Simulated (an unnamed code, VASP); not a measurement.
SnO in VASP and in the unnamed code

The input INCAR:

```
ALGO = Fast
EDIFF = 1E-7
ENCUT = 520
GGA = PS
ISIF = 2
ISMEAR = 0
LASPH = T
LCHARG = T
LELF = T
LREAL = F
LVHAR = T
LWAVE = F
NBANDS = 28
NELM = 100
PREC = Accurate
SIGMA = 0.15
```

File KPOINTS:

```
k-points
0
Gamma
  12 12 10
```

File POSCAR:

```
SnO
1.0
    3.8053768948      0.0000000000      0.0000000000
    0.0000000000      3.8053768948      0.0000000000
    0.0000000000      0.0000000000      4.7531851815
Sn O
2 2
Direct
   -0.0139363354      0.4860636646      0.2423986461
    0.5139363354      0.0139363354      0.7576013539
    0.0020895192     -0.0020895192      0.0000000000
    0.4979104808      0.5020895192      0.0000000000
```

Input for the unnamed code:

```yaml
crystal:
  lattice:
    - [3.8053768948, 0.0, 0.0]
    - [0.0, 3.8053768948, 0.0]
    - [0.0, 0.0, 4.7531851815]
  atoms:
    - { symbol: Sn, position: [-0.0139363354, 0.4860636646, 0.2423986461] }
    - { symbol: Sn, position: [0.5139363354, 0.0139363354, 0.7576013539] }
    - { symbol: O, position: [0.0020895192, -0.0020895192, 0.0] }
    - { symbol: O, position: [0.4979104808, 0.5020895192, 0.0] }
basis:
  ecutwfc: 420
kpoints:
  mp_grid: { grid: [12, 12, 10] }
hamiltonian:
  xc: pbesol
scf:
  occupations: { method: gaussian, width: 0.15 }
output:
  forces: true
  stress: true
  eigenvalues: true
```

Change from the starting cell: mode 4 (112.6 1/cm) frozen in, largest displacement +0.075 Å.

Alike in both runs: task single point; functional PBEsol; k mesh 12 × 12 × 10; occupations gaussian, width 0.15 eV; no spin polarisation.

|  | VASP | unnamed code |
| --- | --- | --- |
| version | VASP 6.6.1 | unnamed code |
| potentials or method | VASP PAW PBE potentials, release 64 (Sn_d, O) | scalar-relativistic, plane waves, PAW |
| plane-wave cutoff (eV) | 520 | 420 |
| valence electrons in the cell | 40 | 40 |

The unnamed code gave:

- gap on the k mesh at the Fermi level (eV): none
- pressure (GPa): 0.2
- traceless stress, the component that is largest in VASP (GPa): 1.22
- rms of the force components (eV/Å): 0.172

Which values does VASP return?

gap on the k mesh at the Fermi level (eV): none; pressure (GPa): 0.5; traceless stress, the component that is largest in VASP (GPa): 1.27; rms of the force components (eV/Å): 0.184.

VASP's potentials were made for PBE, not for PBEsol. Atom by atom the forces differ by 0.035 eV/Å (rms over components). A gap of «none» marks a metal or a gap that the smearing closes.

How long it took:

|  | VASP | unnamed code |
| --- | --- | --- |
| wall time | not given | 8.1 s |
| run on | 1 core | 2 threads |
| processor | virtual AMD Turin | Intel Xeon 6975P-C (Granite Rapids) |
| launch command | `mpirun -np 1 vasp_std > vasp.out` | `dft run input.yaml --threads 2 --pin off --max-ram 5120MiB --backend cpu --events-out ev --progress --plain --runs-dir out` |

Each run was timed once on a shared host, so it is rough. A time includes anything else that the run computed. The unnamed code was a development build. These times show the scale of the cost.
